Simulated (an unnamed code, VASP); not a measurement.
## AlN: VASP beside the unnamed code

```
Al N
1.0
     3.10612   -0.00019   -0.00020
    -1.55323    2.69086   -0.00006
    -0.00064   -0.00062    9.95673
Al N
4 4
Direct
  0.33334 0.66668 0.00084
  0.33338 0.66670 0.50084
  0.66665 0.33331 0.25083
  0.66667 0.33333 0.75084
  0.33336 0.66670 0.19166
  0.33339 0.66672 0.69166
  0.66663 0.33329 0.44166
  0.66658 0.33326 0.94166
```

Change from the starting cell: all atoms moved at random, sigma 0.05 Å a component, cell strained at random, sigma 0.03; relaxed back.

Alike in both runs: functional r2SCAN; k mesh 12 × 12 × 2; occupations gaussian, width 0.05 eV; no spin polarisation.

The unnamed code relaxed the structure, and its values are those at the end. VASP's run is a single point on that final structure, the one shown.

```csv
,VASP,unnamed code
version,VASP 6.6.1,unnamed code
potentials or method,"VASP PAW PBE potentials, release 64 (Al, N)","scalar-relativistic, plane waves, PAW"
plane-wave cutoff (eV),520,500
valence electrons in the cell,32,32
```

|  | VASP | unnamed code | unnamed code less VASP |
| --- | --- | --- | --- |
| gap on the k mesh at the Fermi level (eV) | 4.92 | 4.88 | -0.040 |
| least direct gap on the mesh (eV) | 4.92 | 4.88 | -0.040 |
| pressure (GPa) | -0.4 | 0.0 | +0.40 |

VASP's potentials were made for PBE, not for r2SCAN.

Cost of the runs:

|  | VASP | unnamed code |
| --- | --- | --- |
| wall time | not given | 279 s |
| run on | 1 core | 1 thread |
| processor | virtual AMD Turin | Arm Neoverse V2 |
| launch command | `mpirun -np 1 vasp_std > vasp.out` | `dft run input.yaml --threads 1 --pin off --max-ram 2560MiB --backend cpu --events-out ev --progress --plain --runs-dir out` |

Each run was timed once on a shared host, so it is rough. The unnamed code's time covers its whole relaxation, of 5 steps. The unnamed code was a development build.
